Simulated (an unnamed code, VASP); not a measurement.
**One calculation of AlO2, two programs**

```
Al O
1.0
     6.37475   -0.04124    0.15116
    -0.02108    5.81780    0.27233
     0.13371    0.24918    6.28443
Al O
7 14
Direct
  0.71753 0.27736 0.64413
  0.04718 0.14317 0.20432
  0.52919 0.75048 0.80096
  0.46313 0.91823 0.30640
  0.19795 0.03669 0.71447
  0.68317 0.48752 0.13620
  0.11229 0.45598 0.86988
  0.64695 0.46625 0.85163
  0.24522 0.71375 0.77496
  0.63018 0.16983 0.23060
  0.90303 0.89777 0.86234
  0.90361 0.89975 0.07677
  0.00573 0.29580 0.66690
  0.96431 0.44110 0.11885
  0.59717 0.72888 0.50457
  0.63296 0.49986 0.43415
  0.21372 0.01330 0.40441
  0.50892 0.05470 0.69185
  0.23355 0.18249 0.97207
  0.80040 0.12677 0.38567
  0.50904 0.73797 0.09772
```

Alike in both runs: task relaxation of cell and atoms; functional PBE; k mesh 3 × 4 × 4; occupations gaussian, width 0.1 eV; no spin polarisation.

```csv
,VASP,unnamed code
version,VASP 6.6.1,unnamed code
potentials or method,"VASP PAW PBE potentials, release 64 (Al, O)","scalar-relativistic, plane waves, PAW"
plane-wave cutoff (eV),600,420
valence electrons in the cell,105,105
```

```csv
,VASP,unnamed code,unnamed code less VASP
"gap on the k mesh at the Fermi level, each at its own relaxed structure (eV)",none,none,-
relaxed volume (Å³/atom),11.05,11.07,+0.026
relaxed length of the cell vector where the two differ most in proportion (Å),6.371,6.377,+0.0060
```

A gap of «none» marks a metal or a gap that the smearing closes.

Time and hardware:

|  | VASP | unnamed code |
| --- | --- | --- |
| wall time | not given | 105 s |
| run on | 1 core | 2 threads |
| processor | Intel Xeon 8259CL | AMD EPYC (Zen 3) |
| launch command | `mpirun -np 1 vasp_std > vasp.out` | `dft run input.yaml --threads 2 --pin off --max-ram 5120MiB --backend cpu --events-out ev --progress --plain --runs-dir out` |

Each time is that of a single run on a host shared with other jobs, which can slow it. The unnamed code's time covers its whole relaxation, of 2 steps. The unnamed code was a development build. These times show the scale of the cost.
